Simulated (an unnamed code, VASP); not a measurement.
## Two plane-wave programs on Zn2CdSe3

The input INCAR:

```
SYSTEM = Zn2CdSe3
PREC = Accurate
ENCUT = 520
EDIFF = 1E-6
ISMEAR = 0
SIGMA = 0.1
LREAL = .FALSE.
LASPH = .TRUE.
NELM = 80
ALGO = Normal
ISIF = 2
LWAVE = .FALSE.
LCHARG = .TRUE.
GGA = PE
LELF = .TRUE.
LVHAR = .TRUE.
NBANDS = 36
```

File KPOINTS:

```
Automatic mesh
0
G
  6 6 6
  0 0 0
```

POSCAR

```
Zn2CdSe3
1.0
   -2.0113301300      2.0113301300      8.5333510600
    2.0113301300     -2.0113301300      8.5333510600
    2.0113301300      2.0113301300     -8.5333510600
Zn Cd Se
2 1 3
Direct
    0.8333333300      0.8333333300      0.0000000000
    0.1666666700      0.1666666700      0.0000000000
    0.5000000000      0.5000000000      0.0000000000
    0.4166666700      0.9166666700      0.5000000000
    0.0833333300      0.5833333300      0.5000000000
    0.7500000000      0.2500000000      0.5000000000
```

Input for the unnamed code:

```yaml
crystal:
  lattice:
    - [-2.01133013, 2.01133013, 8.53335106]
    - [2.01133013, -2.01133013, 8.53335106]
    - [2.01133013, 2.01133013, -8.53335106]
  atoms:
    - { symbol: Zn, position: [0.83333333, 0.83333333, 0.0] }
    - { symbol: Zn, position: [0.16666667, 0.16666667, 0.0] }
    - { symbol: Cd, position: [0.5, 0.5, 0.0] }
    - { symbol: Se, position: [0.41666667, 0.91666667, 0.5] }
    - { symbol: Se, position: [0.08333333, 0.58333333, 0.5] }
    - { symbol: Se, position: [0.75, 0.25, 0.5] }
basis:
  ecutwfc: 420
kpoints:
  mp_grid: { grid: [6, 6, 6] }
hamiltonian:
  xc: pbe
scf:
  occupations: { method: gaussian, width: 0.1 }
  lower_state_search: "off"
output:
  forces: true
  stress: true
  eigenvalues: true
```

Alike in both runs: task single point; functional PBE; k mesh 6 × 6 × 6; occupations gaussian, width 0.1 eV; no spin polarisation.

|  | VASP | unnamed code |
| --- | --- | --- |
| version | VASP 6.6.1 | unnamed code |
| potentials or method | VASP PAW PBE potentials, release 64 (Zn, Cd, Se) | scalar-relativistic, plane waves, PAW |
| plane-wave cutoff (eV) | 520 | 420 |
| valence electrons in the cell | 54 | 92 |

|  | VASP | unnamed code | unnamed code less VASP |
| --- | --- | --- | --- |
| gap on the k mesh at the Fermi level (eV) | 1.15 | 1.15 | -0.006 |
| least direct gap on the mesh (eV) | 1.15 | 1.15 | -0.006 |
| pressure (GPa) | 8.2 | 7.8 | -0.40 |
| traceless stress, the component that is largest in VASP (GPa) | -0.06 | -0.06 | +0.002 |
| rms of the force components (eV/Å) | 0.619 | 0.602 | -0.0170 |

Atom by atom the forces differ by 0.017 eV/Å (rms over components). The functional is the same, so the differences come from potentials, cutoffs and numerics. VASP's potentials hold 54 valence electrons a cell and the unnamed code's 92, so a difference there can come from the potentials and not from the codes.

How long it took:

|  | unnamed code | VASP |
| --- | --- | --- |
| wall time | 44 s | not given |
| run on | 1 thread | 1 core |
| processor | Intel Xeon at 2.5 GHz (Skylake/Cascade Lake) | Intel Xeon 6975P-C (Granite Rapids) |
| launch command | `dft run input.yaml --threads 1 --pin off --max-ram 2560MiB --backend cpu --events-out ev --progress --plain --runs-dir out` | `mpirun -np 1 vasp_std > vasp.out` |

Each run was timed once on a shared host, so it is rough. A time includes anything else that the run computed. The unnamed code was a development build. These times show the scale of the cost.
